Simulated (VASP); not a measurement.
# AcS (Fm-3m) in VASP: notebook

The runs below take AcS through single point, with PBE.

Program: VASP 6.6.1. These are calculated values, not measurements. Logs are shortened: lines on timing, memory, paths and dates and some standing lists are left out, and cuts for length are marked.

### Step 1. The cell of the first run

Symmetry: Fm-3m, No. 225, cubic system. The conventional cell has a = 6.091 Å, b = 6.091 Å, c = 6.091 Å, α = 90.00°, β = 90.00°, γ = 90.00°. Ac (site symmetry m-3m) has 6 S at 3.05 Å within 4.0 Å. Within 4.0 Å of S (site symmetry m-3m) lie 6 Ac at 3.05 Å.

### Step 2. Single point, PBE (28.24 Å³/atom)

The input, INCAR:

```
SYSTEM = AcS
PREC = Accurate
ENCUT = 520
EDIFF = 1E-6
ISMEAR = 0
SIGMA = 0.05
LREAL = .FALSE.
LASPH = .TRUE.
NELM = 100
ALGO = Fast
ISIF = 2
LWAVE = .FALSE.
LCHARG = .TRUE.
GGA = PE
LELF = .TRUE.
LVHAR = .TRUE.
NBANDS = 16
```

The input, KPOINTS:

```
regular mesh
0
G
  10 10 10
  0 0 0
```

The input, POSCAR:

```
AcS
1.0
    0.0000000000      3.0454083439      3.0454083439
    3.0454083439      0.0000000000      3.0454083439
    3.0454083439      3.0454083439      0.0000000000
Ac S
1 1
Direct
    0.5000000000      0.5000000000      0.5000000000
    0.0000000000      0.0000000000      0.0000000000
```

Potentials or basis: VASP PAW PBE potentials, release 64 (Ac, S).

The run is started by

```
cat potpaw_PBE.64/Ac/POTCAR potpaw_PBE.64/S/POTCAR > POTCAR
mpirun -np 1 vasp_std > vasp.out
```

OUTCAR:

```text
SYSTEM = AcS
   PREC = Accurate
   ENCUT = 520
   EDIFF = 1E-6
   ISMEAR = 0
   LREAL = .FALSE.
   LASPH = .TRUE.
   NELM = 100
   ISIF = 2
   GGA = PE

 ion  position               nearest neighbor table
   1  0.500  0.500  0.500-   2 3.05   2 3.05   2 3.05   2 3.05   2 3.05   2 3.05
   2  0.000  0.000  0.000-   1 3.05   1 3.05   1 3.05   1 3.05   1 3.05   1 3.05

  LATTYP: Found a face centered cubic cell.
 ALAT       =     6.0908166878

  Lattice vectors:

 A1 = (   0.0000000000,   3.0454083439,   3.0454083439)
 A2 = (   3.0454083439,   0.0000000000,   3.0454083439)
 A3 = (   3.0454083439,   3.0454083439,   0.0000000000)

Analysis of symmetry for initial positions (statically):
=====================================================================
 Subroutine PRICEL returns:
 Original cell was already a primitive cell.

 Routine SETGRP: Setting up the symmetry group for a
 face centered cubic supercell.

 Subroutine GETGRP returns: Found 48 space group operations
 (whereof 48 operations were pure point group operations)
 out of a pool of 48 trial point group operations.

The static configuration has the point symmetry O_h .

Analysis of symmetry for dynamics (positions and initial velocities):
=====================================================================
 Subroutine PRICEL returns:
 Original cell was already a primitive cell.

 Routine SETGRP: Setting up the symmetry group for a
 face centered cubic supercell.

 Subroutine GETGRP returns: Found 48 space group operations
 (whereof 48 operations were pure point group operations)
 out of a pool of 48 trial point group operations.

The dynamic configuration has the point symmetry O_h .

 Subroutine INISYM returns: Found 48 space group operations
 (whereof 48 operations are pure point group operations),
 and found     1 'primitive' translations

----------------------------------------------------------------------------------------

                                     Primitive cell

  volume of cell :      56.4894

  direct lattice vectors                    reciprocal lattice vectors
     0.000000000  3.045408344  3.045408344    -0.164181595  0.164181595  0.164181595
     3.045408344  0.000000000  3.045408344     0.164181595 -0.164181595  0.164181595
     3.045408344  3.045408344  0.000000000     0.164181595  0.164181595 -0.164181595

  length of vectors
     4.306857783  4.306857783  4.306857783     0.284370865  0.284370865  0.284370865

  position of ions in fractional coordinates (direct lattice)
     0.500000000  0.500000000  0.500000000
     0.000000000  0.000000000  0.000000000

  ion indices of the primitive-cell ions
   primitive index   ion index
                 1           1
                 2           2

[... 76 lines left out ...]
   NFREE  =      0    steps in history (QN), initial steepest desc. (CG)
   ISIF   =      2    stress and relaxation
   ISYM   =      2    0-nonsym 1-usesym 2-fastsym
   POTIM  = 0.5000    time-step for ionic-motion
   TEBEG  =    0.0;   TEEND  =   0.0 temperature during run
   PSTRESS=    0.0 pullay stress
   NELECT =      17.0000    total number of electrons
   NUPDOWN=      -1.0000    fix difference up-down
   EMIN   =  10.00;   EMAX   =-10.00  energy-range for DOS
   EFERMI =   0.00;   METHOD = LEGACY
   ISMEAR =     0;   SIGMA  =   0.05  broadening in eV -4-tet -1-fermi 0-gaus
   EFERMI_NEDOS =   21; number of points for ismear=-14 and -15
   IALGO  =     68    algorithm
   IMIX   =      4    mixing-type and parameters
     AMIX     =   0.40;   BMIX     =  1.00
     AMIX_MAG =   1.60;   BMIX_MAG =  1.00
  volume/ion in A,a.u.               =      28.24       190.60
  Fermi-wavevector in a.u.,A,eV,Ry     =   1.097073  2.073168 16.375559  1.203570
  Thomas-Fermi vector in A             =   2.233427
   LORBIT       =      0    0 simple, 1 ext, 2 COOP (PROOUT), +10 PAW based schemes
   GGA     = PE    functional components
   LHFCALC =     F    Hartree Fock is set to
   AEXX    =    0.0000 exact exchange contribution
   IVDW    =     0    specifies the selected vdW correction
   LEPSILON=     F    determine dielectric tensor
   LRPA    =     F    only Hartree local field effects (RPA)
 non-spin polarized calculation
 RMM-DIIS sequential band-by-band and
 Gauss-broadening in eV      SIGMA  =   0.05
  energy-cutoff  :      520.00
  volume of cell :       56.49
 maximum number of plane-waves:      1540
   NGX = 17   NGY = 17   NGZ = 17

 number of electron      17.0000002 magnetization

 Free energy of the ion-electron system (eV)
  ---------------------------------------------------
  ext. energy  EPLUGINS =         0.00000000
  ---------------------------------------------------
  free energy    TOTEN  =       -12.19982721 eV

  energy without entropy =      -12.19925972  energy(sigma->0) =      -12.19954346

 E-fermi :   7.8302     XC(G=0):  -9.9905

 val. band max:        7.7439973216   @ k =  -0.4000   0.3000   0.0000
 cond. band min:       7.8476554270   @ k =   0.0000   0.0000   0.0000
 fundamental gap:      0.1036581053
 Fermi energy:         7.8302344690

 k-point     1 :       0.0000    0.0000    0.0000
  band No.  band energies     occupation
      1     -27.9985      2.00000
      2      -7.5659      2.00000
      3      -7.5659      2.00000
      4      -7.5659      2.00000
      5      -6.3156      2.00000
      6       4.2021      2.00000
[... 433 lines left out ...]
      3      -7.8412      2.00000
      4      -7.8028      2.00000
      5      -5.6126      2.00000
      6       3.1700      2.00000
[... 8 lines left out ...]
     15      12.2908      0.00000
     16      12.7183      0.00000

 [... further k-points ...]

------------------------ aborting loop because EDIFF is reached ----------------------------------------

  FORCE on cell =-STRESS in cart. coord.  units (eV):
  Direction    XX          YY          ZZ          XY          YZ          ZX
  --------------------------------------------------------------------------------------
  -------------------------------------------------------------------------------------
  Total       -0.0259392     -0.0259392     -0.0259392      0.0000000      0.0000000      0.0000000
  in kB       -0.7356990     -0.7356990     -0.7356990      0.0000000      0.0000000      0.0000000
  external PRESSURE =      -0.7356990 kB  Pullay stress =       0.0000000 kB

 VOLUME and BASIS-vectors are now :
 -----------------------------------------------------------------------------
  energy-cutoff  :      520.00
  volume of cell :       56.49
      direct lattice vectors                 reciprocal lattice vectors
     0.000000000  3.045408344  3.045408344    -0.164181595  0.164181595  0.164181595
     3.045408344  0.000000000  3.045408344     0.164181595 -0.164181595  0.164181595
     3.045408344  3.045408344  0.000000000     0.164181595  0.164181595 -0.164181595

 POSITION                                       TOTAL-FORCE (eV/Angst)
 -----------------------------------------------------------------------------------
      3.04541      3.04541      3.04541         0.000000     -0.000000     -0.000000
      0.00000      0.00000      0.00000        -0.000000      0.000000      0.000000
 -----------------------------------------------------------------------------------
    total drift:                                0.000000     -0.000000     -0.000000

  FREE ENERGIE OF THE ION-ELECTRON SYSTEM (eV)
  ---------------------------------------------------
  free  energy   TOTEN  =       -12.1998272103 eV

  energy  without entropy=      -12.1992597158  energy(sigma->0) =      -12.19954346
```

Run time: 28 s. Hardware: 1 thread of Intel Xeon 6975P-C (Granite Rapids), shared host; peak memory 0.22 GiB.

Results:

```yaml
Free_energy: -12.1998 eV
Pressure: -0.1 GPa
Band_gap_on_the_k_mesh: zero (an odd number of electrons rules out a gap without spin polarisation)
```

Levels at points of the mesh, in eV from the Fermi level:
| k point | band 4 | band 5 | band 6 | band 7 | band 8 | band 9 | band 10 | band 11 | band 12 | band 13 |
| --- | --- | --- | --- | --- | --- | --- | --- | --- | --- | --- |
| (0.00, 0.00, 0.00) | -15.40 | -14.15 | -3.63 | -3.63 | -3.63 | 0.02 | 0.22 | 0.22 | 0.22 | 1.40 |
| (0.50, 0.00, 0.00) | -15.46 | -12.37 | -6.04 | -4.88 | -4.88 | 1.71 | 2.49 | 3.24 | 3.24 | 3.44 |
| (0.50, 0.50, 0.00) | -15.71 | -13.97 | -3.66 | -3.55 | -3.55 | -1.91 | 2.88 | 2.89 | 3.64 | 4.17 |

Caveat: spin-orbit coupling is left out, which moves the levels of the heavy elements; an odd number of electrons without spin polarisation forces a metal; a magnetic or distorted state may lie lower.

### Step 3. Single point, PBE (29.29 Å³/atom)

This run uses another cell than the first one, of 29.29 Å³/atom.

The input, INCAR:

```
SYSTEM = AcS
  PREC = Accurate
  ENCUT = 520
  EDIFF = 1E-7
  ISMEAR = 0
  SIGMA = 0.05
  LREAL = .False.
  LASPH = .True.
  NELM = 100
  ALGO = Normal
  ISIF = 2
  LWAVE = .False.
  LCHARG = .False.
  GGA = PE
  NBANDS = 16
```

The input, KPOINTS:

```
regular mesh
0
Gamma
  10 10 10
  0 0 0
```

The input, POSCAR:

```
AcS
1.0
    0.0000000000      3.0826750845      3.0826750845
    3.0826750845      0.0000000000      3.0826750845
    3.0826750845      3.0826750845      0.0000000000
Ac S
1 1
Direct
    0.5000000000      0.5000000000      0.5000000000
    0.0000000000      0.0000000000      0.0000000000
```

Potentials or basis: VASP PAW PBE potentials, release 64 (Ac, S).

The run is started by

```
cat potpaw_PBE.64/Ac/POTCAR potpaw_PBE.64/S/POTCAR > POTCAR
mpirun -np 1 vasp_std > vasp.out
```

Wall time 17 s (1 thread of Intel Xeon 6975P-C (Granite Rapids), shared host); peak memory 0.21 GiB.

It converged, with:

```
Free energy            : -12.1823 eV
Pressure               : -2.6 GPa
Band gap on the k mesh : zero (an odd number of electrons rules out a gap without spin polarisation)
```

Levels at points of the mesh, in eV from the Fermi level:
```
           k point  band 7  band 8  band 9  band 10  band 11  band 12
(0.00, 0.00, 0.00)   -3.62   -3.62   -0.19     0.22     0.22     0.22
(0.50, 0.00, 0.00)   -4.81   -4.81    1.65     2.34     3.18     3.18
(0.50, 0.50, 0.00)   -3.58   -3.58   -1.84     2.63     2.77     3.53
```

Caveat: spin-orbit coupling is left out, which moves the levels of the heavy elements; an odd number of electrons without spin polarisation forces a metal; a magnetic or distorted state may lie lower.

The gap in the log of VASP goes by the Fermi energy; the results here count the filled bands.